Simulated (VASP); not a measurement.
# TiSi18N24 (a cell with a defect): single point with PBE

TiSi18N24 (a cell with a defect):

```xyz
43
Lattice="7.6634 0.0000 0.0000 -3.8317 6.6367 0.0000 0.0000 0.0000 8.7784" Properties=species:S:1:pos:R:3 pbc="T T T"
Si   -1.4286    5.4733    2.1880
Si    2.2307    1.5385    0.7419
Si    4.0305    3.9143    0.7384
Si   -0.2101    2.6944    2.1817
Si    1.5851    5.0731    2.1866
Si    5.2173    1.1399    0.7437
Si   -1.3898    5.4840    5.1183
Si    2.2426    1.5664    3.6258
Si    4.0360    3.9125    3.6398
Si   -0.2653    2.7824    5.1157
Si    1.6058    5.0492    5.1060
Si    5.2339    1.1342    3.6391
Si   -1.4288    5.4724    8.0648
Si    2.2245    1.5728    6.6322
Si    4.0504    3.9002    6.6044
Si   -0.2103    2.6986    8.0746
Si    1.5895    5.0861    8.0611
Si    5.2129    1.1391    6.6168
N    -0.0330    4.4284    2.2224
N     3.8355    2.1882    0.7398
N     4.8486    4.4132    2.1995
N    -1.4637    6.4358    0.7338
N     2.4356    4.6281    0.7305
N     1.3963    2.0238    2.1929
N    -1.0278    2.1724    0.7361
N     5.2444    0.1729    2.2051
N    -0.0121    4.4692    5.1332
N     3.8528    2.1805    3.6960
N     4.8187    4.4817    5.1191
N    -1.5329    6.4513    3.6824
N     2.4213    4.5743    3.6561
N     1.3353    1.9673    5.1242
N    -0.9804    2.1253    3.6786
N     5.4270    0.1763    5.1325
N    -0.0270    4.4339    8.0155
N     3.8386    2.1812    6.5620
N     4.8546    4.4036    8.0479
N    -1.5812    6.4517    6.5635
N     2.4735    4.6610    6.5703
N     1.4029    2.0470    8.0693
N    -0.9687    2.1043    6.5689
N     5.2369    0.1817    8.0500
Ti    0.1036    0.2349    5.3527
```

- Program: VASP 6.6.1
- Task: single point
- Functional: PBE
- Potentials or basis: VASP PAW PBE potentials, release 64 (Si, N, Ti_sv)
- Cutoff: 520 eV
- k mesh: 1 × 1 × 1, shifted
- Occupations: fermi-dirac, width 0.01 eV
- Spin: no spin polarisation

```json
{
  "Largest force": "0.343 eV/Å"
}
```

Forces on the atoms (eV/Å):
```
Si   0.007  0.002  0.002
Si   0.002 -0.005  0.003
Si  -0.002  0.000 -0.004
Si  -0.001 -0.005  0.002
Si  -0.005 -0.005 -0.012
Si   0.001  0.004  0.006
Si  -0.004 -0.010 -0.021
Si   0.008 -0.023  0.016
Si  -0.010  0.005 -0.008
Si   0.016 -0.007 -0.022
Si   0.004  0.020 -0.036
Si   0.006  0.005 -0.001
Si   0.011 -0.006 -0.003
Si  -0.008 -0.003 -0.019
Si   0.012 -0.008 -0.015
Si   0.000  0.008 -0.009
Si   0.002  0.020 -0.013
Si  -0.017  0.010 -0.011
N    0.002 -0.009 -0.018
N   -0.002  0.006 -0.001
N   -0.007  0.010 -0.007
N    0.003  0.012 -0.009
N    0.008  0.003 -0.015
N   -0.011 -0.022  0.000
N   -0.005 -0.003 -0.004
N    0.010 -0.007 -0.005
N    0.013 -0.009  0.000
N    0.004  0.009 -0.005
N    0.016 -0.004 -0.016
N    0.057 -0.007 -0.022
N   -0.026 -0.043 -0.026
N    0.021  0.008 -0.015
N   -0.013  0.015 -0.016
N   -0.035  0.010 -0.001
N    0.014 -0.004 -0.017
N   -0.020  0.010  0.001
N    0.008 -0.006 -0.010
N   -0.010 -0.004 -0.001
N    0.054  0.082 -0.018
N   -0.005  0.011  0.008
N   -0.004 -0.015  0.006
N   -0.009  0.003  0.006
Ti  -0.085 -0.050  0.328
```

Levels at points of the mesh, in eV from the Fermi level:
```
           k point  band 98  band 99  band 100  band 101  band 102  band 103  band 104  band 105
(0.25, 0.25, 0.25)    -2.89    -2.82     -2.70     -0.03      0.03      0.18      0.72      1.23
```

It took 4.6 min on 1 thread of Intel(R) Xeon(R) Platinum 8259CL CPU @ 2.50GHz (Skylake/Cascade Lake), with other jobs on the host, peak memory 0.56 GiB.

Caveat: the cell carries a net charge on a neutralising background, which shifts energy and pressure; the cell is charged against a uniform background, so pressure and absolute levels hang on convention.
